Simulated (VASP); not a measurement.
**SrBi2O6: single point with PBE**

The system is SrBi2O6.

```
CELL_PARAMETERS angstrom
5.00770 0.14095 -0.39837
-0.18340 4.95211 0.24931
0.92029 -0.22312 5.93479
ATOMIC_POSITIONS crystal
Sr 0.21251 0.37717 0.91143
Bi 0.78937 0.07355 0.49459
Bi 0.28831 0.72612 0.33656
O 0.49624 0.05497 0.23694
O 0.12683 0.96846 0.89095
O 0.18007 0.83859 0.66102
O 0.70610 0.40446 0.62514
O 0.03345 0.36241 0.28000
O 0.67474 0.46729 0.99339
```

```yaml
Program: VASP 6.6.1
Task: single point
Functional: PBE
Potentials_or_basis: VASP PAW PBE potentials, release 64 (Sr_sv, Bi_d, O)
Cutoff: 520 eV
k_mesh: 3 × 3 × 3
Occupations: fermi-dirac, width 0.1 eV
Spin: no spin polarisation
```

The pressure is 12.5 GPa and the largest force is 6.026 eV/Å. The band gap on the k mesh is zero (filled and empty bands overlap).

Forces on the atoms (eV/Å):
```
Sr   0.047  3.244 -0.924
Bi   0.557 -2.700 -2.665
Bi   0.548 -2.385 -1.326
O    0.966  1.821 -0.529
O   -0.533 -4.252 -1.162
O    0.682  0.328  2.559
O   -1.836  4.630  3.392
O   -0.485 -0.715  0.737
O    0.054  0.030 -0.081
```

Stress tensor (GPa, compression positive):
```
 7.41  3.06 -0.20
 3.06 20.84  8.99
-0.20  8.99  9.29
```

Levels at points of the mesh, in eV from the Fermi level:
```
           k point  band 36  band 37  band 38  band 39  band 40  band 41
(0.00, 0.00, 0.00)    -0.60    -0.44    -0.21     0.18     0.99     1.87
```

Wall time 110 s on 1 thread of Intel Xeon 8481C, with other jobs on the host, peak memory 0.31 GiB.

Caveat: the k points lie up to 0.42 Å⁻¹ apart; spin-orbit coupling is left out, which moves the levels of the heavy elements.
